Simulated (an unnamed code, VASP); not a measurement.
One calculation of Na, two programs

```
Na
1.0
    -2.10638    2.10638    2.10638
     2.10638   -2.10638    2.10638
     2.10638    2.10638   -2.10638
Na
1
Cartesian
  0.0000 0.0000 0.0000
```

Alike in both runs: task relaxation of cell and atoms; functional r2SCAN; k mesh 14 × 14 × 14; occupations gaussian, width 0.1 eV; no spin polarisation.

```csv
,VASP,unnamed code
version,VASP 6.6.1,unnamed code
potentials or method,"VASP PAW PBE potentials, release 64 (Na_pv)","scalar-relativistic, plane waves, PAW"
plane-wave cutoff (eV),600,500
valence electrons in the cell,7,9
```

VASP gave:

- gap on the k mesh at the Fermi level, each at its own relaxed structure (eV): none
- relaxed volume (Å³/atom): 37.68
- relaxed length of the cell vector where the two differ most in proportion (Å): 3.658

Task: What did the unnamed code give for the same quantities?

Result: gap on the k mesh at the Fermi level, each at its own relaxed structure (eV): none; relaxed volume (Å³/atom): 37.38; relaxed length of the cell vector where the two differ most in proportion (Å): 3.648.

VASP's potentials were made for PBE, not for r2SCAN. A gap of «none» marks a metal or a gap that the smearing closes. VASP's potentials hold 7 valence electrons a cell and the unnamed code's 9, so a difference there can come from the potentials and not from the codes.

Run times:

|  | VASP | unnamed code |
| --- | --- | --- |
| wall time | not given | 4.8 s |
| run on | 1 core | 1 thread |
| processor | AMD EPYC 9R45 (Zen 5) | Intel Xeon 6975P-C (Granite Rapids) |
| launch command | `mpirun -np 1 vasp_std > vasp.out` | `dft run input.yaml --threads 1 --pin off --max-ram 2560MiB --backend cpu --events-out ev --progress --plain --runs-dir out` |

Each time is that of a single run on a shared host, so it is rough. The unnamed code's time covers its whole relaxation, of 2 steps. The unnamed code was a development build. These times show the scale of the cost.
